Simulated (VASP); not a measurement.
# Ho3O: single point with PBE

Crystal: Ho3O.

```
CELL_PARAMETERS angstrom
5.74179 0.00000 0.00000
0.00000 5.74179 0.00000
0.00000 0.00000 5.74179
ATOMIC_POSITIONS crystal
Ho 0.50000 0.25000 0.00000
Ho 0.50000 0.75000 0.00000
Ho 0.25000 0.00000 0.50000
Ho 0.75000 0.00000 0.50000
Ho 0.00000 0.50000 0.25000
Ho 0.00000 0.50000 0.75000
O 0.50000 0.50000 0.50000
O 0.00000 0.00000 0.00000
```

The cell was built from a structure type or drawn by symmetry, and may not be a known phase.

```
Program                : VASP 6.6.1
Task                   : single point
Functional             : PBE
Potentials or basis    : VASP PAW PBE potentials, release 64 (Ho_3, O), 4f in core
Cutoff                 : 600 eV
k mesh                 : 4 × 4 × 4
Occupations            : gaussian, width 0.1 eV
Spin                   : no spin polarisation
Dipole correction      : no
Mended                 : yes
Further INCAR settings : ALGO = Normal; EDIFF = 1e-06; NBANDS = 43
```

| Property | Result |
| --- | --- |
| Pressure | 1.0 GPa |
| Band gap on the k mesh | zero (bands 33 and 34 overlap by 1.05 eV) |

Levels at points of the mesh, in eV from the Fermi level:
```csv
k point,band 29,band 30,band 31,band 32,band 33,band 34,band 35,band 36
"(0.00, 0.00, 0.00)",-1.74,-1.12,-1.12,-1.12,-0.34,0.13,0.85,0.85
"(0.50, 0.00, 0.00)",-1.20,-1.20,-0.82,-0.82,0.01,0.01,0.05,0.05
"(0.50, 0.50, 0.00)",-1.22,-0.97,-0.43,-0.29,0.03,0.03,0.11,0.42
"(0.50, 0.50, 0.50)",-0.81,-0.81,-0.81,-0.81,0.98,0.98,0.98,0.98
```

Run time: 82 s on 1 thread of Intel(R) Xeon(R) Platinum 8488C (Sapphire Rapids), with other jobs on the host, peak memory 0.36 GiB.

Caveat: spin-orbit coupling is left out, which moves the levels of the heavy elements; the 4f electrons are frozen in the core, so they carry no moment and show no levels; the run has no spin polarisation. With open d or f shells a metallic result of PBE can be an artefact of self-interaction; +U or a hybrid may open a gap.
